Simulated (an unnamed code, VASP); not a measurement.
## Ta in VASP and in the unnamed code

The input INCAR:

```
PREC = Accurate
ENCUT = 520
EDIFF = 1E-7
ISMEAR = 0
SIGMA = 0.15
LREAL = F
LASPH = T
NELM = 80
ALGO = Fast
ISIF = 2
LWAVE = F
LCHARG = T
GGA = PS
LELF = T
LVHAR = T
NBANDS = 12
```

The input KPOINTS:

```
regular mesh
0
Gamma
  20 20 20
```

The input POSCAR:

```
Ta
1.0
   -1.5800322441      1.6402286350      1.6402286350
    1.5800322441     -1.6402286350      1.6402286350
    1.5800322441      1.6402286350     -1.6402286350
Ta
1
Direct
    0.0000000000      0.0000000000      0.0000000000
```

Input for the unnamed code:

```yaml
crystal:
  lattice:
    - [-1.5800322441, 1.640228635, 1.640228635]
    - [1.5800322441, -1.640228635, 1.640228635]
    - [1.5800322441, 1.640228635, -1.640228635]
  atoms:
    - { symbol: Ta, position: [0.0, 0.0, 0.0] }
basis:
  ecutwfc: 420
kpoints:
  mp_grid: { grid: [20, 20, 20] }
hamiltonian:
  xc: pbesol
  pseudopotentials: { kind: paw, paw: { folder: soft_1 } }
scf:
  occupations: { method: gaussian, width: 0.15 }
output:
  forces: true
  stress: true
  eigenvalues: true
```

Change from the starting cell: normal strain along x -0.0367, normal strain along z +0.0000.

Alike in both runs: task single point; functional PBEsol; k mesh 20 × 20 × 20; occupations gaussian, width 0.15 eV; no spin polarisation.

|  | VASP | unnamed code |
| --- | --- | --- |
| version | VASP 6.6.1 | unnamed code |
| potentials or method | VASP PAW PBE potentials, release 64 (Ta_pv) | scalar-relativistic, plane waves, PAW |
| plane-wave cutoff (eV) | 520 | 420 |
| valence electrons in the cell | 11 | 13 |

The unnamed code gave:

| Quantity | Value |
| --- | --- |
| gap on the k mesh at the Fermi level (eV) | none |
| pressure (GPa) | 8.8 |
| traceless stress, the component that is largest in VASP (GPa) | 3.37 |

**Question.** Which values does VASP return?

**Answer.** gap on the k mesh at the Fermi level (eV): none; pressure (GPa): 9.1; traceless stress, the component that is largest in VASP (GPa): 3.37.

VASP's potentials were made for PBE, not for PBEsol, and the unnamed code warns of the same on its side. A gap of «none» marks a metal or a gap that the smearing closes. VASP's potentials hold 11 valence electrons a cell and the unnamed code's 13, so a difference there can come from the potentials and not from the codes.

Neither program's run includes spin-orbit coupling.

Time and hardware:

|  | VASP | unnamed code |
| --- | --- | --- |
| wall time | not given | 5.4 s |
| run on | 1 core | 1 thread |
| processor | Intel Xeon Platinum 8559C (Emerald Rapids) | Arm Neoverse V2 |
| launch command | `mpirun -np 1 vasp_std > vasp.out` | `dft run input.yaml --threads 1 --pin off --max-ram 2048MiB --backend cpu --events-out ev --progress --plain --runs-dir out` |

Each run was timed once on a shared host, so it is rough. A time includes anything else that the run computed. The unnamed code was a development build.
